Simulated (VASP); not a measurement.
Input of a VASP 6.6.1 run:

Contents of INCAR:

```
SYSTEM = Zr
ALGO = Normal ; EDIFF = 1E-6
ENCUT = 500 ; GGA = PE
GGA_COMPAT = .False. ; ISIF = 2
ISMEAR = -1 ; LASPH = .True.
LCHARG = .True. ; LELF = .True.
LREAL = .False. ; LVHAR = .True.
LWAVE = .False. ; NBANDS = 19
NELM = 120 ; PREC = Accurate
SIGMA = 0.08
```

Contents of KPOINTS:

```
k-points
0
Gamma
  16 16 9
  0 0 0
```

POSCAR

```
Zr
1.0
    3.2310992966      0.0000000000      0.0000000000
   -1.6155496483      2.7982140730      0.0000000000
    0.0000000000      0.0000000000      5.1751358152
Zr
2
Direct
    0.3333333333      0.6666666667      0.2500000000
    0.6666666667      0.3333333333      0.7500000000
```

Potentials or basis: VASP PAW PBE potentials, release 64 (Zr_sv).

Command:

```sh
$ cat potpaw_PBE.64/Zr_sv/POTCAR > POTCAR
$ mpirun -np 1 vasp_std > vasp.out
```

What does it give for the pressure?

0.1 GPa.

What does it give for the band gap on the k mesh?

Zero (bands 12 and 13 overlap by 1.09 eV).

The PBE single point behind this (2 atoms in its input) took 2.6 min on one MPI rank of Intel Xeon 8481C. The host was shared with other jobs, which can slow a run.
